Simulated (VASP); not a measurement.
Input of a VASP 6.6.1 run:

INCAR

```
PREC     = Accurate       # precision mode
ENCUT    = 520            # plane-wave cutoff, eV
EDIFF    = 1E-8           # SCF threshold, eV
ISMEAR   = -4             # smearing method
SIGMA    = 0.1            # smearing width, eV
LREAL    = False          # projectors in reciprocal space
LASPH    = True           # aspherical terms in the spheres
NELM     = 100            # most SCF steps
ALGO     = Normal         # electronic algorithm
ISIF     = 2              # what is computed and relaxed
LWAVE    = False          # write WAVECAR
LCHARG   = False          # write CHGCAR
GGA      = PE             # functional
LEFG     = True         
NBANDS   = 32             # bands
```

The input KPOINTS:

```
Automatic mesh
0
Gamma
  11 11 11
```

Contents of POSCAR:

```
Lu
1.0
    0.0000000000      3.7538415337      3.7538415337
    3.7538415337      0.0000000000      3.7538415337
    3.7538415337      3.7538415337      0.0000000000
Lu
2
Direct
    0.0000000000      0.0000000000      0.0000000000
    0.2500000000      0.2500000000      0.2500000000
```

Potentials or basis: VASP PAW PBE potentials, release 64 (Lu).

Run with:

```sh
$ cat potpaw_PBE.64/Lu/POTCAR > POTCAR
$ mpirun -np 1 vasp_std > vasp.out
```

(1) What does it give for the band gap on the k mesh?

(2) Estimate the pressure.

Answers

(1) zero (bands 25 and 26 overlap by 0.96 eV).

(2) -0.5 GPa.

Caveat: spin-orbit coupling is left out, which moves the levels of the heavy elements.

Cost: the VASP run behind this (2 atoms in its input) needed 2.6 min (wall time) on one MPI rank of Intel Xeon Platinum 8559C (Emerald Rapids). The host was shared with other jobs, which can slow a run.
